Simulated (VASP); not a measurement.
**Sr3Pb: single point with LDA**

Sr3Pb:

```xyz
4
Lattice="5.4109 0.0000 0.0000 0.0000 5.4109 0.0000 0.0000 0.0000 5.4109" Properties=species:S:1:pos:R:3 pbc="T T T"
Sr    2.7058    0.0173    2.7068
Sr   -0.0224    2.7487    2.7500
Sr    2.6804    2.6657   -0.0350
Pb    0.0199   -0.0087   -0.0046
```

```
Program                : VASP 6.6.1
Task                   : single point
Functional             : LDA
Potentials or basis    : VASP PAW LDA potentials, release 64 (Sr_sv, Pb_d)
Cutoff                 : 500 eV
k mesh                 : 2 × 2 × 2
Occupations            : fermi-dirac, width 0.01 eV
Spin                   : no spin polarisation
Dipole correction      : no
Further INCAR settings : ALGO = Normal; EDIFF = 1e-06; NBANDS = 30
```

The pressure is -1.8 GPa and the largest force is 0.241 eV/Å. The band gap on the k mesh is zero (bands 22 and 23 overlap by 0.52 eV).

Forces in eV/Å, atoms in the order of the input:
```
Sr  -0.073 -0.068 -0.053
Sr   0.053  0.012 -0.088
Sr  -0.053  0.071  0.224
Pb   0.073 -0.015 -0.084
```

Stress tensor (GPa, compression positive):
```
-1.73  0.00  0.00
 0.00 -1.85  0.02
 0.00  0.02 -1.87
```

Levels at points of the mesh, in eV from the Fermi level:
```tsv
k point	band 20	band 21	band 22	band 23	band 24	band 25
(0.00, 0.00, 0.00)	0.00	0.01	0.01	0.15	0.16	0.85
(0.50, 0.00, 0.00)	-0.58	-0.58	-0.36	0.77	1.24	1.28
(0.00, 0.50, 0.00)	-0.58	-0.57	-0.36	0.77	1.25	1.27
(0.00, 0.00, 0.50)	-0.58	-0.57	-0.37	0.77	1.23	1.27
(0.50, 0.50, 0.00)	-2.02	-0.76	-0.49	1.29	1.31	1.31
(0.00, 0.50, 0.50)	-2.02	-0.76	-0.49	1.29	1.32	1.32
(0.50, 0.00, 0.50)	-2.02	-0.76	-0.49	1.29	1.32	1.33
(0.50, 0.50, 0.50)	-0.93	-0.93	-0.51	-0.51	-0.51	1.15
```

It took 36 s on 1 thread of Intel Xeon 8481C, with other jobs on the host, peak memory 0.21 GiB.

Caveat: the k points lie up to 0.58 Å⁻¹ apart, too coarse for converged energies and pressures of a metal; spin-orbit coupling is left out, which moves the levels of the heavy elements.
